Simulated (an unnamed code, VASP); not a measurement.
W in VASP and in the unnamed code

```xyz
2
Lattice="-1.5918 1.5918 1.5918 1.5918 -1.5918 1.5918 3.1836 3.1836 0.0000" Properties=species:S:1:pos:R:3 pbc="T T T"
W     0.0000    0.0000   -0.0750
W     1.5918    1.5918    1.6668
```

Change from the starting cell: mode 4 (124.6 1/cm) frozen in, largest displacement +0.075 Å.

Alike in both runs: task single point; functional PBE; k mesh 22 × 22 × 14; occupations gaussian, width 0.15 eV; no spin polarisation.

|  | VASP | unnamed code |
| --- | --- | --- |
| version | VASP 6.6.1 | unnamed code |
| potentials or method | VASP PAW PBE potentials, release 64 (W_sv) | scalar-relativistic, plane waves, PAW |
| plane-wave cutoff (eV) | 520 | 420 |
| valence electrons in the cell | 28 | 28 |

|  | VASP | unnamed code | unnamed code less VASP |
| --- | --- | --- | --- |
| gap on the k mesh at the Fermi level (eV) | none | none | - |
| pressure (GPa) | 1.9 | 1.3 | -0.54 |
| traceless stress, the component that is largest in VASP (GPa) | 1.07 | 1.05 | -0.018 |
| rms of the force components (eV/Å) | 0.534 | 0.529 | -0.0050 |

Atom by atom the forces differ by 0.005 eV/Å (rms over components). A gap of «none» marks a metal or a gap that the smearing closes. With one functional, cell and mesh, what is left measures potentials, basis and numerics.

Spin-orbit coupling is off throughout.

Time and hardware:

- unnamed code: 10 s of wall time on 2 threads of an AMD EPYC 7R43 (Zen 3), started by `dft run input.yaml --threads 2 --pin off --max-ram 5120MiB --backend cpu --events-out ev --progress --plain --runs-dir out`.

Each time is that of a single run on a shared host, so it is rough. A run may also have computed things that aren't shown. The unnamed code was a development build.
